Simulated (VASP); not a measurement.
Wanted: the native input for a VASP 6.6.1 run.

- Task: single point
- Functional: PBEsol
- Potentials or basis: VASP PAW PBE potentials, release 64 (Si)
- Cutoff: 400 eV
- k mesh: 6 × 6 × 3
- Occupations: fermi-dirac, width 0.05 eV
- Spin: no spin polarisation
- Dipole correction: no
- Further INCAR settings: ALGO = Normal; EDIFF = 1e-06; NBANDS = 21

The structure of Si lies in POSCAR:

```
Si
1.0
    2.8377960000     -2.8377960000      0.0000000000
    0.0000000000      2.8377960000     -2.8377960000
    5.3281549554      5.3281549554      5.3281549554
Si
6
Direct
    0.0000000000      0.0000000000      0.9973400000
    0.0000000000      0.0000000000      0.2526600000
    0.3333330000      0.6666670000      0.3306730000
    0.3333330000      0.6666670000      0.5859940000
    0.6666670000      0.3333330000      0.6640060000
    0.6666670000      0.3333330000      0.9193270000
```

One way to write it, as run:

INCAR

```
PREC = Accurate
ENCUT = 400
EDIFF = 1E-6
ISMEAR = -1
SIGMA = 0.05
LREAL = F
LASPH = T
NELM = 120
ALGO = Normal
ISIF = 2
LWAVE = F
LCHARG = T
GGA = PS
LELF = T
LVHAR = T
NBANDS = 21
GGA_COMPAT = F
```

KPOINTS

```
Automatic mesh
0
Gamma
  6 6 3
```

Potentials or basis: VASP PAW PBE potentials, release 64 (Si).

The run is started by

```console
$ cat potpaw_PBE.64/Si/POTCAR > POTCAR
$ mpirun -np 1 vasp_std > vasp.out
```

Results of the run:

```yaml
Pressure: -5.4 GPa
Largest_force: 0.013 eV/Å
Band_gap_on_the_k_mesh: 0.13 eV
```

Caveat: the cell stands under tension; the PAW data sets were made with another functional, which shifts forces and pressure a little.

Run time: 34 s on 1 thread of Intel(R) Xeon(R) Processor (Emerald Rapids), on a shared host, peak memory 0.19 GiB.
